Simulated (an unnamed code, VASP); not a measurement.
## Two plane-wave programs on In2PtSe2

```xyz
5
Lattice="-1.8606 3.9483 4.4357 1.8606 -3.9483 4.4357 1.8606 3.9483 -4.4357" Properties=species:S:1:pos:R:3 pbc="T T T"
In    0.0000    0.0000    1.8190
In    0.0000    0.0000    7.0525
Pt    0.0000    3.9483    0.0000
Se    0.0000    1.6980    4.4357
Se    1.8606    2.2503    0.0000
```

Alike in both runs: functional PBE; k mesh 12 × 12 × 12; occupations gaussian, width 0.1 eV; no spin polarisation.

The unnamed code relaxed the structure, and its values are those at the end. VASP's run is a single point on that final structure, the one shown.

```csv
,VASP,unnamed code
version,VASP 6.6.1,unnamed code
potentials or method,"VASP PAW PBE potentials, release 64 (In_d, Pt, Se)","scalar-relativistic, plane waves, PAW"
plane-wave cutoff (eV),520,420
valence electrons in the cell,48,76
```

```csv
,VASP,unnamed code,unnamed code less VASP
gap on the k mesh at the Fermi level (eV),none,none,-
pressure (GPa),0.0,0.0,+0.03
rms of the force components (eV/Å),0.007,0.004,-0.0029
```

A gap of «none» marks a metal or a gap that the smearing closes. VASP's potentials hold 48 valence electrons a cell and the unnamed code's 76, so a difference there can come from the potentials and not from the codes.

Neither program's run includes spin-orbit coupling.

Run times:

- unnamed code: 7.0 min of wall time on 1 thread of an Arm Neoverse V1, started by `dft run input.yaml --threads 1 --pin off --max-ram 2560MiB --backend cpu --events-out ev --progress --plain --runs-dir out`.

Each run was timed once on a host shared with other jobs, which can slow it. The unnamed code's time covers its whole relaxation, of 5 steps. The unnamed code was a development build.
